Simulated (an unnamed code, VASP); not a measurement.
**Two plane-wave programs on Tl3Ge2H**

Contents of INCAR:

```
SYSTEM = Tl3Ge2H
ALGO     = Normal         ! electronic algorithm
EDIFF    = 1E-7           ! SCF threshold, eV
EDIFFG   = -0.04          ! ionic threshold
ENCUT    = 600            ! plane-wave cutoff, eV
GGA      = PE             ! functional
IBRION   = 2              ! ionic algorithm
ISIF     = 3              ! what is computed and relaxed
ISMEAR   = 0              ! smearing method
LASPH    = .True.         ! aspherical terms in the spheres
LCHARG   = .False.        ! write CHGCAR
LREAL    = .False.        ! projectors in reciprocal space
LWAVE    = .False.        ! write WAVECAR
NELM     = 80             ! most SCF steps
NSW      = 90             ! ionic steps
PREC     = Accurate       ! precision mode
SIGMA    = 0.1            ! smearing width, eV
```

KPOINTS

```
k-points
0
Gamma
  3 3 4
  0 0 0
```

File POSCAR:

```
Tl3Ge2H
1.0
    6.4854956500      0.0000000000      0.0000000000
   -3.2427478300      5.6166039900      0.0000000000
    0.0000000000      0.0000000000      3.8122417300
Tl Ge H
3 2 1
Direct
    0.0000000000      0.5000000000      0.0000000000
    0.5000000000      0.0000000000      0.0000000000
    0.5000000000      0.5000000000      0.0000000000
    0.3333333300      0.6666666700      0.5000000000
    0.6666666700      0.3333333300      0.5000000000
    0.0000000000      0.0000000000      0.5000000000
```

Input for the unnamed code:

```yaml
crystal:
  lattice:
    - [6.48549565, 0.0, 0.0]
    - [-3.24274783, 5.61660399, 0.0]
    - [0.0, 0.0, 3.81224173]
  atoms:
    - { symbol: Tl, position: [0.0, 0.5, 0.0] }
    - { symbol: Tl, position: [0.5, 0.0, 0.0] }
    - { symbol: Tl, position: [0.5, 0.5, 0.0] }
    - { symbol: Ge, position: [0.33333333, 0.66666667, 0.5] }
    - { symbol: Ge, position: [0.66666667, 0.33333333, 0.5] }
    - { symbol: H, position: [0.0, 0.0, 0.5] }
basis:
  ecutwfc: 420
kpoints:
  mp_grid: { grid: [3, 3, 4] }
hamiltonian:
  xc: pbe
scf:
  occupations: { method: gaussian, width: 0.1 }
  lower_state_search: "off"
output:
  forces: true
  stress: true
  eigenvalues: true
relax:
  adjacent_minimum: "off"
  f_tol: 0.04
  max_steps: 70
  cell: { stress_tol: 0.4 }
```

Change from the starting cell: species swapped into the TmB2Rh3 type (P6/mmm, No. 191).

Alike in both runs: task relaxation of cell and atoms; functional PBE; k mesh 3 × 3 × 4; occupations gaussian, width 0.1 eV; no spin polarisation.

```csv
,VASP,unnamed code
version,VASP 6.6.1,unnamed code
potentials or method,"VASP PAW PBE potentials, release 64 (Tl_d, Ge_d, H), cutoff 600 eV","scalar-relativistic, plane waves, PAW"
valence electrons in the cell,68,68
```

The unnamed code gave:

| Quantity | Value |
| --- | --- |
| gap on the k mesh at the Fermi level, each at its own relaxed structure (eV) | none |
| relaxed volume (Å³/atom) | 30.89 |
| relaxed length of the cell vector where the two differ most in proportion (Å) | 4.271 |

Problem. What did VASP give for the same quantities?

Solution. gap on the k mesh at the Fermi level, each at its own relaxed structure (eV): none; relaxed volume (Å³/atom): 30.95; relaxed length of the cell vector where the two differ most in proportion (Å): 4.300.

A gap of «none» marks a metal or a gap that the smearing closes.

The k mesh is coarse, so the values compare programs but aren't converged. Spin-orbit coupling is off throughout. Noted on VASP's run: the volume moved by over 15 %.

Run times:

|  | unnamed code | VASP |
| --- | --- | --- |
| wall time | 27 s | not given |
| run on | 1 thread | 1 core |
| processor | Arm Neoverse V1 | Intel Xeon 6975P-C (Granite Rapids) |
| launch command | `dft run input.yaml --threads 1 --pin off --max-ram 2560MiB --backend cpu --events-out ev --progress --plain --runs-dir out` | `mpirun -np 1 vasp_std > vasp.out` |

Each run was timed once on a host shared with other jobs, which can slow it. The unnamed code's time covers its whole relaxation, of 6 steps. The unnamed code was a development build. These times show the scale of the cost.
